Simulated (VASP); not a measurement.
Write the native input for VASP 6.6.1 that does the following.

| Property | Result |
| --- | --- |
| Task | single point |
| Functional | PBE |
| Potentials or basis | VASP PAW PBE potentials, release 64 (K_sv, Hf_pv, O) |
| Cutoff | 600 eV |
| k mesh | 6 × 6 × 4 |
| Occupations | gaussian, width 0.1 eV |
| Spin | no spin polarisation |
| Dipole correction | no |
| Further INCAR settings | ALGO = Normal; EDIFF = 1e-06; NBANDS = 34 |

The structure of KHf3O2 lies in POSCAR:

```
KHf3O2
1.0
    5.6465780000      0.0000000000      0.0000000000
   -2.8232890000      4.8900799900      0.0000000000
    0.0000000000      0.0000000000      4.0488629800
K Hf O
1 3 2
Direct
    0.0000000000      0.0000000000      0.0000000000
    0.0000000000      0.5000000000      0.5000000000
    0.5000000000      0.0000000000      0.5000000000
    0.5000000000      0.5000000000      0.5000000000
    0.6666666700      0.3333333300      0.0000000000
    0.3333333300      0.6666666700      0.0000000000
```

The cell was generated, and may not be a known phase.

The input as run:

INCAR

```
SYSTEM = KHf3O2
PREC = Accurate
ENCUT = 600
EDIFF = 1E-6
ISMEAR = 0
SIGMA = 0.1
LREAL = .FALSE.
LASPH = .TRUE.
NELM = 120
ALGO = Normal
ISIF = 2
LWAVE = .FALSE.
LCHARG = .FALSE.
GGA = PE
NBANDS = 34
GGA_COMPAT = .FALSE.
```

KPOINTS

```
Automatic mesh
0
G
  6 6 4
  0 0 0
```

Potentials or basis: VASP PAW PBE potentials, release 64 (K_sv, Hf_pv, O).

Command:

```bash
$ cat potpaw_PBE.64/K_sv/POTCAR potpaw_PBE.64/Hf_pv/POTCAR potpaw_PBE.64/O/POTCAR > POTCAR
$ mpirun -np 1 vasp_std > vasp.out
```

It gave:

| Property | Result |
| --- | --- |
| Pressure | -3.4 GPa |
| Band gap on the k mesh | zero (an odd number of electrons rules out a gap without spin polarisation) |

Caveat: the k points lie up to 0.39 Å⁻¹ apart, too coarse for converged energies and pressures of a metal; spin-orbit coupling is left out, which moves the levels of the heavy elements.

Run time: 2.3 min on 1 thread of Intel Xeon 8481C, on a shared host, peak memory 0.31 GiB.
